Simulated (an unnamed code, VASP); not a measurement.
**Two plane-wave programs on La**

File POSCAR:

```
La
1.0
   -2.1069968026      2.1069968026      2.1069968026
    2.1069968026     -2.1069968026      2.1069968026
    2.1069968026      2.1069968026     -2.1069968026
La
1
Direct
    0.0000000000      0.0000000000      0.0000000000
```

Contents of INCAR.step1:

```
SYSTEM = La
ALGO = Normal
EDIFF = 1E-4
ENCUT = 600
GGA = PE
ISMEAR = -1
LASPH = .True.
LCHARG = .False.
LREAL = .False.
LWAVE = .True.
NELM = 80
PREC = Accurate
SIGMA = 0.1
```

Contents of INCAR.step2:

```
SYSTEM = La
ALGO = Normal
EDIFF = 1E-6
EDIFFG = -0.01
ENCUT = 600
IBRION = 2
ISIF = 3
ISMEAR = -1
ISTART = 1
LASPH = .True.
LCHARG = .False.
LMIXTAU = .True.
LREAL = .False.
LWAVE = .False.
METAGGA = R2SCAN
NELM = 80
NSW = 80
PREC = Accurate
SIGMA = 0.1
```

KPOINTS

```
k-points
0
Gamma
  11 11 11
  0 0 0
```

Input for the unnamed code:

```yaml
crystal:
  lattice:
    - [-2.1069968026, 2.1069968026, 2.1069968026]
    - [2.1069968026, -2.1069968026, 2.1069968026]
    - [2.1069968026, 2.1069968026, -2.1069968026]
  atoms:
    - { symbol: La, position: [0.0, 0.0, 0.0] }
hamiltonian:
  xc: r2scan
  pseudopotentials:
    kind: paw
    paw:
      La: "pseudopotentials/La.paw"
basis:
  ecutwfc: 500
  fft_grid_basis: typed
kpoints:
  mp_grid: { grid: [11, 11, 11], shift: [0, 0, 0] }
magnetization:
  spin_polarized: false
scf:
  occupations: { method: fermi_dirac, width: 0.1 }
relax:
  max_steps: 60
  f_tol: 0.01
  cell: {}
```

Alike in both runs: task relaxation of cell and atoms; functional r2SCAN; k mesh 11 × 11 × 11; occupations fermi-dirac, width 0.1 eV; no spin polarisation.

```csv
,VASP,unnamed code
version,VASP 6.6.1,unnamed code
potentials or method,"VASP PAW PBE potentials, release 64 (La)","plane waves (500 eV) with PAW, scalar-relativistic"
plane-wave cutoff (eV),600,500
valence electrons in the cell,11,11
```

|  | VASP | unnamed code | unnamed code less VASP |
| --- | --- | --- | --- |
| relaxed volume (Å³/atom) | 38.56 | 38.46 | -0.106 |
| relaxed length of the cell vector where the two differ most in proportion (Å) | 3.686 | 3.683 | -0.0034 |

VASP's potentials were made for PBE, not for r2SCAN.

Neither program's run includes spin-orbit coupling.

Time and hardware:

|  | unnamed code | VASP |
| --- | --- | --- |
| wall time | 15 s | not given |
| run on | 1 thread | 1 core |
| processor | Intel Xeon Platinum 8259CL (Skylake/Cascade Lake) | Intel Xeon Platinum 8488C (Sapphire Rapids) |
| launch command | `dft run input.yaml --threads 1 --pin off --max-ram 3584MiB --backend cpu --events-out ev --progress --plain --runs-dir out` | `mpirun -np 1 vasp_std > vasp.out` |

Each time is that of a single run on a host shared with other jobs, which can slow it. The unnamed code's time covers its whole relaxation, of 4 steps. The unnamed code was a development build.
